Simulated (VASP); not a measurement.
# Mg (Cmcm) in VASP: relaxation of cell and atoms with PBE

Aim: the relaxation of cell and atoms of Mg with PBE.

Program: VASP 6.6.1. These are calculated values, not measurements. Logs are shortened: lines on timing, memory, paths and dates and some standing lists are left out, and cuts for length are marked.

### Step 1. The cell of the first run

Symmetry: Cmcm, No. 63, orthorhombic system. Conventional cell: a = 9.473 Å, b = 5.423 Å, c = 5.055 Å, α = 90.00°, β = 90.00°, γ = 90.00°. Mg (site symmetry m) has 7 Mg at 3.11 to 3.16 Å within 4.1 Å.

### Step 2. Relaxation of cell and atoms, PBE (atoms taken out)

File INCAR:

```
  ALGO = Fast
  EDIFF = 1E-6
  EDIFFG = -0.02
  ENCUT = 600
  GGA = PE
  IBRION = 2
  ISIF = 3
  ISMEAR = 0
  LASPH = T
  LCHARG = F
  LREAL = F
  LWAVE = F
  NELM = 60
  NSW = 80
  PREC = Accurate
  SIGMA = 0.1
```

File KPOINTS:

```
k-points
0
Gamma
  8 8 8
```

File POSCAR:

```
Mg
1.0
    4.7365374001     -2.7114672647      0.0000000000
    4.7365374001      2.7114672647      0.0000000000
    0.0000000000      0.0000000000      5.0552175331
Mg
4
Direct
    0.3368310954      0.9915813749      0.7500000000
    0.0084186251      0.6631689046      0.7500000000
    0.9915813749      0.3368310954      0.2500000000
    0.6631689046      0.0084186251      0.2500000000
```

Potentials or basis: VASP PAW PBE potentials, release 64 (Mg).

Started as:

```console
> cat potpaw_PBE.64/Mg/POTCAR > POTCAR
> mpirun -np 1 vasp_std > vasp.out
```

OUTCAR:

```text
EDIFF = 1E-6
   EDIFFG = -0.02
   ENCUT = 600
   GGA = PE
   IBRION = 2
   ISIF = 3
   ISMEAR = 0
   LASPH = T
   LREAL = F
   NELM = 60
   NSW = 80
   PREC = Accurate

 ion  position               nearest neighbor table
   1  0.337  0.992  0.750-   2 3.11   4 3.12   4 3.12   3 3.15   3 3.15   2 3.16   2 3.16
   2  0.008  0.663  0.750-   1 3.11   3 3.12   3 3.12   4 3.15   4 3.15   1 3.16   1 3.16
   3  0.992  0.337  0.250-   4 3.11   2 3.12   2 3.12   1 3.15   1 3.15   4 3.16   4 3.16
   4  0.663  0.008  0.250-   3 3.11   1 3.12   1 3.12   2 3.15   2 3.15   3 3.16   3 3.16

  LATTYP: Found a base centered orthorhombic cell.
 ALAT       =     5.4229345294
 B/A-ratio  =     1.7468539863
 C/A-ratio  =     0.9321922486

  Lattice vectors:

 A1 = (  -4.7365374001,  -2.7114672647,   0.0000000000)
 A2 = (   4.7365374001,  -2.7114672647,   0.0000000000)
 A3 = (   0.0000000000,   0.0000000000,   5.0552175331)

Analysis of symmetry for initial positions (statically):
=====================================================================
 Subroutine PRICEL returns:
 Original cell was already a primitive cell.

 Routine SETGRP: Setting up the symmetry group for a
 base centered orthorhombic supercell.

 Subroutine GETGRP returns: Found  8 space group operations
 (whereof  4 operations were pure point group operations)
 out of a pool of  8 trial point group operations.

The static configuration has the point symmetry C_2h.
 The point group associated with its full space group is D_2h.

Analysis of symmetry for dynamics (positions and initial velocities):
=====================================================================
 Subroutine PRICEL returns:
 Original cell was already a primitive cell.

 Routine SETGRP: Setting up the symmetry group for a
 base centered orthorhombic supercell.

 Subroutine GETGRP returns: Found  8 space group operations
 (whereof  4 operations were pure point group operations)
 out of a pool of  8 trial point group operations.

The dynamic configuration has the point symmetry C_2h.
 The point group associated with its full space group is D_2h.

 Subroutine INISYM returns: Found  8 space group operations
 (whereof  4 operations are pure point group operations),
 and found     1 'primitive' translations

----------------------------------------------------------------------------------------

                                     Primitive cell

  volume of cell :     129.8480

  direct lattice vectors                    reciprocal lattice vectors
     4.736537400 -2.711467265  0.000000000     0.105562346 -0.184402005  0.000000000
     4.736537400  2.711467265  0.000000000     0.105562346  0.184402005  0.000000000
     0.000000000  0.000000000  5.055217533     0.000000000  0.000000000  0.197815424

  length of vectors
     5.457732246  5.457732246  5.055217533     0.212479430  0.212479430  0.197815424

  position of ions in fractional coordinates (direct lattice)
     0.336831095  0.991581375  0.750000000
     0.008418625  0.663168905  0.750000000
     0.991581375  0.336831095  0.250000000
     0.663168905  0.008418625  0.250000000

  ion indices of the primitive-cell ions
   primitive index   ion index
                 1           1
                 2           2
                 3           3
                 4           4

----------------------------------------------------------------------------------------

 KPOINTS: k-points

Automatic generation of k-mesh.
 Grid dimensions read from file:
 generate k-points for:    8    8    8

 Generating k-lattice:

  Cartesian coordinates                     Fractional coordinates (reciprocal lattice)
     0.013195293 -0.023050251  0.000000000     0.125000000  0.000000000  0.000000000
     0.013195293  0.023050251  0.000000000     0.000000000  0.125000000  0.000000000
     0.000000000  0.000000000  0.024726928     0.000000000  0.000000000  0.125000000

  Length of vectors
     0.026559929  0.026559929  0.024726928

  Shift w.r.t. Gamma in fractional coordinates (k-lattice)
     0.000000000  0.000000000  0.000000000

 Subroutine IBZKPT returns following result:
 ===========================================

 Found    105 irreducible k-points:

 Following reciprocal coordinates:
            Coordinates               Weight
  0.000000  0.000000  0.000000      1.000000
  0.125000  0.000000  0.000000      4.000000
  0.250000  0.000000  0.000000      4.000000
  0.375000 -0.000000  0.000000      4.000000
  0.500000  0.000000  0.000000      2.000000
  0.125000  0.125000  0.000000      2.000000
[... 16 lines left out ...]
  0.125000  0.000000  0.125000      8.000000
  0.250000  0.000000  0.125000      8.000000
 [... further k-points ...]
   k-points           NKPTS =    105   k-points in BZ     NKDIM =    105   number of bands    NBANDS=      8
   number of dos      NEDOS =    301   number of ions     NIONS =      4
   total plane-waves  NPLWV =  92160
   dimension x,y,z NGX =    48 NGY =   48 NGZ =   40
   dimension x,y,z NGXF=    96 NGYF=   96 NGZF=   80
   ions per type =               4
   NGX,Y,Z   is equivalent  to a cutoff of  14.62, 14.62, 13.15 a.u.
   NGXF,Y,Z  is equivalent  to a cutoff of  29.24, 29.24, 26.31 a.u.
 SYSTEM =  unknown system
   PREC   = accura    normal or accurate (medium, high low for compatibility)
   ISTART =      0    job   : 0-new  1-cont  2-samecut
   ICHARG =      2    charge: 1-file 2-atom 10-const
   ISPIN  =      1    spin polarized calculation?
   LNONCOLLINEAR =      F non collinear calculations
   LSORBIT =      F    spin-orbit coupling
   LASPH  =      T    aspherical Exc in radial PAW
   ENCUT  =  600.0 eV  44.10 Ry    6.64 a.u.  10.90 10.90 10.10*2*pi/ulx,y,z
   NELM   =     60;   NELMIN=  2; NELMDL= -5     # of ELM steps
   EDIFF  = 0.1E-05   stopping-criterion for ELM
   LREAL  =      F    real-space projection
   EDIFFG = -.2E-01   stopping-criterion for IOM
   NSW    =     80    number of steps for IOM
   IBRION =      2    ionic relax: 0-MD 1-quasi-New 2-CG
   NFREE  =      1    steps in history (QN), initial steepest desc. (CG)
   ISIF   =      3    stress and relaxation
   ISYM   =      2    0-nonsym 1-usesym 2-fastsym
   POTIM  = 0.5000    time-step for ionic-motion
   TEBEG  =    0.0;   TEEND  =   0.0 temperature during run
   PSTRESS=    0.0 pullay stress
   NELECT =       8.0000    total number of electrons
   NUPDOWN=      -1.0000    fix difference up-down
   EMIN   =  10.00;   EMAX   =-10.00  energy-range for DOS
   EFERMI =   0.00;   METHOD = LEGACY
   ISMEAR =     0;   SIGMA  =   0.10  broadening in eV -4-tet -1-fermi 0-gaus
   EFERMI_NEDOS =   21; number of points for ismear=-14 and -15
   IALGO  =     68    algorithm
   IMIX   =      4    mixing-type and parameters
     AMIX     =   0.40;   BMIX     =  1.00
     AMIX_MAG =   1.60;   BMIX_MAG =  1.00
  volume/ion in A,a.u.               =      32.46       219.06
  Fermi-wavevector in a.u.,A,eV,Ry     =   0.646586  1.221871  5.688238  0.418074
  Thomas-Fermi vector in A             =   1.714617
   LORBIT       =      0    0 simple, 1 ext, 2 COOP (PROOUT), +10 PAW based schemes
   GGA     = PE    functional components
   LHFCALC =     F    Hartree Fock is set to
   AEXX    =    0.0000 exact exchange contribution
   IVDW    =     0    specifies the selected vdW correction
   LEPSILON=     F    determine dielectric tensor
   LRPA    =     F    only Hartree local field effects (RPA)
 conjugate gradient relaxation of ions
 non-spin polarized calculation
 RMM-DIIS sequential band-by-band and
 Gauss-broadening in eV      SIGMA  =   0.10
  energy-cutoff  :      600.00
  volume of cell :      129.85
 maximum number of plane-waves:      4368
 NGX is ok and might be reduce to    48
   NGX = 21   NGY = 21   NGZ = 21

--------------------------------------- Ionic step        1  -------------------------------------------

 number of electron       8.0000000 magnetization

 Free energy of the ion-electron system (eV)
  ---------------------------------------------------
  ext. energy  EPLUGINS =         0.00000000
  ---------------------------------------------------
  free energy    TOTEN  =        -4.46237924 eV

  energy without entropy =       -4.45010733  energy(sigma->0) =       -4.45624329

------------------------ aborting loop because EDIFF is reached ----------------------------------------

  FORCE on cell =-STRESS in cart. coord.  units (eV):
  Direction    XX          YY          ZZ          XY          YZ          ZX
  --------------------------------------------------------------------------------------
  -------------------------------------------------------------------------------------
  Total       -0.6598359     -1.5142186     -0.9617044      0.0000000      0.0000000      0.0000000
  in kB       -8.1416294    -18.6837475    -11.8663463      0.0000000      0.0000000      0.0000000
  external PRESSURE =     -12.8972411 kB  Pullay stress =       0.0000000 kB
[... 95 lines left out ...]
  FREE ENERGIE OF THE ION-ELECTRON SYSTEM (eV)
  ---------------------------------------------------
  free  energy   TOTEN  =        -4.5143971606 eV

  energy  without entropy=       -4.5013217566  energy(sigma->0) =       -4.50785946

 E-fermi :   4.9630     XC(G=0):  -9.6818

 val. band max:        4.9483276440   @ k =   0.1250   0.0000   0.1250
 cond. band min:       4.9727410239   @ k =  -0.1250   0.1250   0.3750
 fundamental gap:      0.0244133799
 Fermi energy:         4.9630260800

 k-point     1 :       0.0000    0.0000    0.0000
  band No.  band energies     occupation
      1      -3.8840      2.00000
      2       0.8128      2.00000
      3       1.1668      2.00000
      4       1.4490      2.00000
      5       2.3306      2.00000
      6       6.4790      0.00000
      7       6.6748      0.00000
      8       7.9148      0.00000
[... 243 lines left out ...]
 k-point    24 :       0.2500    0.0000    0.1250
  band No.  band energies     occupation
      1      -1.8323      2.00000
      2       1.8608      2.00000
      3       2.2982      2.00000
      4       3.9923      2.00000
      5       5.1310      0.01755
      6       5.7643      0.00000
      7       7.5785      0.00000
      8       9.0879      0.00000

 [... further k-points ...]

[... ionic steps 4 to 36 ...]

--------------------------------------- Ionic step       37  -------------------------------------------

 number of electron       8.0000000 magnetization

------------------------ aborting loop because EDIFF is reached ----------------------------------------
[... 71 lines left out ...]
--------------------------------------- Ionic step       39  -------------------------------------------

 number of electron       8.0000000 magnetization

 Free energy of the ion-electron system (eV)
  ---------------------------------------------------
  ext. energy  EPLUGINS =         0.00000000
  ---------------------------------------------------
  free energy    TOTEN  =        -5.47897228 eV

  energy without entropy =       -5.47052619  energy(sigma->0) =       -5.47474923

 E-fermi :   2.2679     XC(G=0):  -8.2848

 val. band max:        2.2520647770   @ k =   0.3750   0.1250   0.0000
 cond. band min:       2.2991240318   @ k =  -0.3750   0.2500   0.1250
 fundamental gap:      0.0470592548
 Fermi energy:         2.2679080660

 k-point     1 :       0.0000    0.0000    0.0000
  band No.  band energies     occupation
      1      -4.3934      2.00000
      2       0.0385      2.00000
      3       0.2480      2.00000
      4       0.7337      2.00000
      5       1.1439      2.00000
      6       4.5211      0.00000
      7       5.0428      0.00000
      8       5.6147      0.00000
[... 284 lines left out ...]
  FREE ENERGIE OF THE ION-ELECTRON SYSTEM (eV)
  ---------------------------------------------------
  free  energy   TOTEN  =        -5.4789722791 eV

  energy  without entropy=       -5.4705261873  energy(sigma->0) =       -5.47474923

 reached required accuracy - stopping structural energy minimisation
```

Wall time 18 min (1 thread of Intel Xeon 6975P-C (Granite Rapids), shared host); peak memory 0.44 GiB.

Results:

- Free energy: -5.4790 eV
- Relaxed volume: 24.41 Å³/atom
- Relaxed cell: a = 5.958 Å, b = 5.958 Å, c = 5.256 Å, α = 90.00°, β = 90.00°, γ = 31.56°
- Space group after relaxing (to 0.1 Å): Fmmm (No. 69)
- Pressure after relaxing: 0.0 GPa
- Largest force after relaxing: 0.005 eV/Å
- Band gap on the k mesh: zero (bands 4 and 5 overlap by 2.14 eV)

Forces on the atoms (eV/Å):
```
Mg   0.000  0.005  0.000
Mg   0.000  0.005  0.000
Mg   0.000 -0.005  0.000
Mg   0.000 -0.005  0.000
```

Final structure:
```
Mg
1.0
     5.73381   -1.62018    0.00000
     5.73381    1.62018    0.00000
     0.00000    0.00000    5.25624
Mg
4
Cartesian
  7.2733 0.8078 3.9422
  4.1943 0.8078 3.9422
  7.2733 -0.8078 1.3141
  4.1943 -0.8078 1.3141
```

Caveat: the cell differs from its parent crystal (atoms taken out); the volume moved by over 15 % at a fixed basis, so the end points are rough.

The gap in the log of VASP goes by the Fermi energy; the results here count the filled bands.